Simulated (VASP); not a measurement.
## SiW3: single point with PBE

The system is SiW3.

```
Si W
1.0
    -2.60377    2.60377    2.60377
     2.60377   -2.60377    2.60377
     2.60377    2.60377   -2.60377
Si W
1 3
Direct
  0.98560 0.98560 0.00000
  0.50000 0.50000 0.00000
  0.50000 0.00000 0.50000
  0.00000 0.50000 0.50000
```

This cell differs from its parent crystal: all Si atoms moved +0.075 Å, as atom 1 towards its neighbour atom 2 (W) at 2.604 Å.

| Item | Value |
| --- | --- |
| Program | VASP 6.6.1 |
| Task | single point |
| Functional | PBE |
| Potentials or basis | VASP PAW PBE potentials, release 64 (Si, W_sv) |
| Cutoff | 520 eV |
| k mesh | 14 × 14 × 14 |
| Occupations | gaussian, width 0.15 eV |
| Spin | no spin polarisation |
| Dipole correction | no |
| Further INCAR settings | ALGO = Fast; EDIFF = 1e-07; NBANDS = 31 |

```json
{"Pressure": "0.5 GPa", "Largest force": "0.615 eV/Å", "Band gap on the k mesh": "zero (bands 23 and 24 overlap by 1.72 eV)"}
```

Forces on the atoms (eV/Å):
```
Si   0.000  0.000  0.377
W    0.000  0.000 -0.615
W    0.000  0.000  0.119
W    0.000  0.000  0.119
```

Stress tensor (GPa, compression positive):
```
0.33 0.00 0.00
0.00 0.33 0.00
0.00 0.00 0.99
```

Levels at points of the mesh, in eV from the Fermi level:
```tsv
k point	band 20	band 21	band 22	band 23	band 24	band 25	band 26	band 27
(0.00, 0.00, 0.00)	-0.40	-0.32	-0.32	0.43	0.51	1.93	1.93	1.93
(0.50, 0.00, 0.00)	-1.71	-1.07	-0.48	-0.41	-0.38	-0.19	0.75	1.76
(0.00, 0.00, 0.50)	-1.70	-1.07	-0.47	-0.41	-0.38	-0.20	0.76	1.64
(0.50, 0.50, 0.50)	-2.74	-2.71	-2.71	0.00	0.02	1.14	1.14	1.14
```

It took 9.8 min on 1 thread of Intel Xeon 6975P-C, on a shared host, peak memory 0.53 GiB.

Caveat: the cell differs from its parent crystal (all Si atoms moved +0.075 Å, as atom 1 towards its neighbour atom 2 (W) at 2.604 Å); spin-orbit coupling is left out, which moves the levels of the heavy elements.
